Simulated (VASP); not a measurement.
# AlAs (gw) (Imm2) in VASP: single point with PBEsol

Aim: the single point of AlAs (gw) with PBEsol.

Program: VASP 6.6.1. These are calculated values, not measurements. Logs are shortened: lines on timing, memory, paths and dates and some standing lists are left out, and cuts for length are marked.

## 1. The cell of the first run

It takes space group Imm2 (No. 44, orthorhombic). Conventional cell: a = 3.988 Å, b = 4.053 Å, c = 5.731 Å, α = 90.00°, β = 90.00°, γ = 90.00°. Within 3.3 Å of Al (site symmetry mm2) lie 4 As at 2.46 to 2.47 Å. Within 3.3 Å of As (site symmetry mm2) lie 4 Al at 2.46 to 2.47 Å.

## 2. Single point, PBEsol

INCAR reads:

```
SYSTEM = AlAs
  PREC = Accurate
  ENCUT = 500
  EDIFF = 1E-6
  ISMEAR = 0
  SIGMA = 0.01
  LREAL = .FALSE.
  LASPH = .TRUE.
  NELM = 120
  ALGO = Normal
  ISIF = 2
  LWAVE = .FALSE.
  LCHARG = .FALSE.
  GGA = PS
  NBANDS = 11
  GGA_COMPAT = .FALSE.
```

KPOINTS reads:

```
Automatic mesh
0
G
  4 4 4
  0 0 0
```

POSCAR reads:

```
AlAs
1.0
   -0.0226975895      2.8428730816      2.8655706711
    2.8428730816     -0.0226975895      2.8655706711
    2.8201754922      2.8201754922      0.0000000000
Al As
1 1
Direct
   -0.0011466059     -0.0011466059      0.0011466059
    0.2511466059      0.2511466059      0.2488533941
```

Potentials or basis: VASP PAW PBE potentials, release 64 (Al, As).

Launch:

```
cat potpaw_PBE.64/Al/POTCAR potpaw_PBE.64/As/POTCAR > POTCAR
mpirun -np 1 vasp_std > vasp.out
```

OUTCAR:

```text
SYSTEM = AlAs
   PREC = Accurate
   ENCUT = 500
   EDIFF = 1E-6
   ISMEAR = 0
   LREAL = .FALSE.
   LASPH = .TRUE.
   NELM = 120
   ISIF = 2
   GGA = PS

 ion  position               nearest neighbor table
   1  0.999  0.999  0.001-   2 2.46   2 2.46   2 2.47   2 2.47
   2  0.251  0.251  0.249-   1 2.46   1 2.46   1 2.47   1 2.47

  LATTYP: Found a body centered orthorhombic cell.
 ALAT       =     3.9883304293
 B/A-ratio  =     1.0160965795
 C/A-ratio  =     1.4369775634

  Lattice vectors:

 A1 = (   0.0226975895,  -2.8428730816,  -2.8655706711)
 A2 = (  -0.0226975894,   2.8428730817,  -2.8655706711)
 A3 = (   2.8428730816,  -0.0226975895,   2.8655706711)

Analysis of symmetry for initial positions (statically):
=====================================================================
 Subroutine PRICEL returns:
 Original cell was already a primitive cell.

 Routine SETGRP: Setting up the symmetry group for a
 body centered orthorhombic supercell.

 Subroutine GETGRP returns: Found  4 space group operations
 (whereof  4 operations were pure point group operations)
 out of a pool of  8 trial point group operations.

The static configuration has the point symmetry C_2v.

Analysis of symmetry for dynamics (positions and initial velocities):
=====================================================================
 Subroutine PRICEL returns:
 Original cell was already a primitive cell.

 Routine SETGRP: Setting up the symmetry group for a
 body centered orthorhombic supercell.

 Subroutine GETGRP returns: Found  4 space group operations
 (whereof  4 operations were pure point group operations)
 out of a pool of  8 trial point group operations.

The dynamic configuration has the point symmetry C_2v.

 Subroutine INISYM returns: Found  4 space group operations
 (whereof  4 operations are pure point group operations),
 and found     1 'primitive' translations

----------------------------------------------------------------------------------------

                                     Primitive cell

  volume of cell :      46.3157

  direct lattice vectors                    reciprocal lattice vectors
    -0.022697590  2.842873082  2.865570671    -0.174485315  0.174485315  0.174485315
     2.842873082 -0.022697590  2.865570671     0.174485315 -0.174485315  0.174485315
     2.820175492  2.820175492  0.000000000     0.177293931  0.177293931 -0.174485315

  length of vectors
     4.036575010  4.036575010  3.988330429     0.302217430  0.302217430  0.305469149

  position of ions in fractional coordinates (direct lattice)
[... 81 lines left out ...]
   TEBEG  =    0.0;   TEEND  =   0.0 temperature during run
   PSTRESS=    0.0 pullay stress
   NELECT =       8.0000    total number of electrons
   NUPDOWN=      -1.0000    fix difference up-down
   EMIN   =  10.00;   EMAX   =-10.00  energy-range for DOS
   EFERMI =   0.00;   METHOD = LEGACY
   ISMEAR =     0;   SIGMA  =   0.01  broadening in eV -4-tet -1-fermi 0-gaus
   EFERMI_NEDOS =   21; number of points for ismear=-14 and -15
   IALGO  =     38    algorithm
   IMIX   =      4    mixing-type and parameters
     AMIX     =   0.40;   BMIX     =  1.00
     AMIX_MAG =   1.60;   BMIX_MAG =  1.00
  volume/ion in A,a.u.               =      23.16       156.28
  Fermi-wavevector in a.u.,A,eV,Ry     =   0.911721  1.722903 11.309645  0.831235
  Thomas-Fermi vector in A             =   2.036033
   LORBIT       =      0    0 simple, 1 ext, 2 COOP (PROOUT), +10 PAW based schemes
   GGA     = PS    functional components
   LHFCALC =     F    Hartree Fock is set to
   AEXX    =    0.0000 exact exchange contribution
   IVDW    =     0    specifies the selected vdW correction
   LEPSILON=     F    determine dielectric tensor
   LRPA    =     F    only Hartree local field effects (RPA)
 non-spin polarized calculation
 Gauss-broadening in eV      SIGMA  =   0.01
  energy-cutoff  :      500.00
  volume of cell :       46.32
 maximum number of plane-waves:      1219
 NGX is ok and might be reduce to    30
   NGX = 15   NGY = 15   NGZ = 15

 number of electron       7.9999999 magnetization

 Free energy of the ion-electron system (eV)
  ---------------------------------------------------
  ext. energy  EPLUGINS =         0.00000000
  ---------------------------------------------------
  free energy    TOTEN  =        -9.94219815 eV

  energy without entropy =       -9.94219815  energy(sigma->0) =       -9.94219815

 E-fermi :   3.8474     XC(G=0):  -9.0978

 val. band max:        3.7480987485   @ k =   0.0000   0.0000   0.0000
 cond. band min:       4.9778300036   @ k =   0.5000   0.0000   0.5000
 fundamental gap:      1.2297312551
 Fermi energy:         3.8474499376

 k-point     1 :       0.0000    0.0000    0.0000
  band No.  band energies     occupation
      1      -8.1040      2.00000
      2       3.6150      2.00000
      3       3.6394      2.00000
      4       3.7481      2.00000
      5       5.4632      0.00000
      6       7.7701      0.00000
      7       7.8809      0.00000
      8       7.9505      0.00000
      9      12.2399      0.00000
     10      12.5146      0.00000
     11      12.6632      0.00000
[... 225 lines left out ...]
 k-point    18 :      -0.2500    0.2500    0.5000
  band No.  band energies     occupation
      1      -6.1435      2.00000
      2      -1.3774      2.00000
      3       0.5195      2.00000
      4       0.8614      2.00000
      5       7.8203      0.00000
      6       9.1037      0.00000
      7       9.1361      0.00000
      8       9.5306      0.00000
      9      14.1152      0.00000
     10      15.8386      0.00000
     11      16.1276      0.00000

------------------------ aborting loop because EDIFF is reached ----------------------------------------

  FORCE on cell =-STRESS in cart. coord.  units (eV):
  Direction    XX          YY          ZZ          XY          YZ          ZX
  --------------------------------------------------------------------------------------
  -------------------------------------------------------------------------------------
  Total       -0.0815694     -0.0815694     -0.2144157      0.2399799      0.0000000      0.0000000
  in kB       -2.8216921     -2.8216921     -7.4171794      8.3015095      0.0000000      0.0000000
  external PRESSURE =      -4.3535212 kB  Pullay stress =       0.0000000 kB

 VOLUME and BASIS-vectors are now :
 -----------------------------------------------------------------------------
  energy-cutoff  :      500.00
  volume of cell :       46.32
      direct lattice vectors                 reciprocal lattice vectors
    -0.022697590  2.842873082  2.865570671    -0.174485315  0.174485315  0.174485315
     2.842873082 -0.022697590  2.865570671     0.174485315 -0.174485315  0.174485315
     2.820175492  2.820175492  0.000000000     0.177293931  0.177293931 -0.174485315

 POSITION                                       TOTAL-FORCE (eV/Angst)
 -----------------------------------------------------------------------------------
      2.82018      2.82018      5.72457        -0.000000     -0.000000      0.003876
      1.41009      1.41009      1.43936         0.000000      0.000000     -0.003876
 -----------------------------------------------------------------------------------
    total drift:                               -0.000000     -0.000000      0.000093

  FREE ENERGIE OF THE ION-ELECTRON SYSTEM (eV)
  ---------------------------------------------------
  free  energy   TOTEN  =        -9.9421981475 eV

  energy  without entropy=       -9.9421981475  energy(sigma->0) =       -9.94219815
```

stdout:

```text
POSCAR found type information on POSCAR AlAs
 POSCAR found :  2 types and       2 ions
 scaLAPACK will be used
 -----------------------------------------------------------------------------
|                                                                             |
|                                                                             |
|     You enforced a specific xc type in the INCAR file but a different       |
|     I HOPE YOU KNOW WHAT YOU ARE DOING!                                     |
|                                                                             |
 -----------------------------------------------------------------------------

 LDA part: xc-table for (Slater+PW92), standard interpolation
 POSCAR, INCAR and KPOINTS ok, starting setup
 FFT: planning ... GRIDC
 FFT: planning ... GRID_SOFT
 FFT: planning ... GRID
 WAVECAR not read
 entering main loop
```

It took 6.6 s on 1 thread of Intel Xeon 6975P-C (Granite Rapids), shared host; peak memory 0.16 GiB.

What came out:

- Free energy: -9.9422 eV
- Pressure: -0.4 GPa
- Largest force: 0.004 eV/Å
- Band gap on the k mesh: 1.23 eV, indirect (least direct gap 1.72 eV)

Forces on the atoms (eV/Å):
```
Al   0.000  0.000  0.004
As   0.000  0.000 -0.004
```

Stress tensor (GPa, compression positive):
```
-0.28  0.83  0.00
 0.83 -0.28  0.00
 0.00  0.00 -0.74
```

Caveat: the k points lie up to 0.48 Å⁻¹ apart; the PAW data sets were made with another functional, which shifts forces and pressure a little.
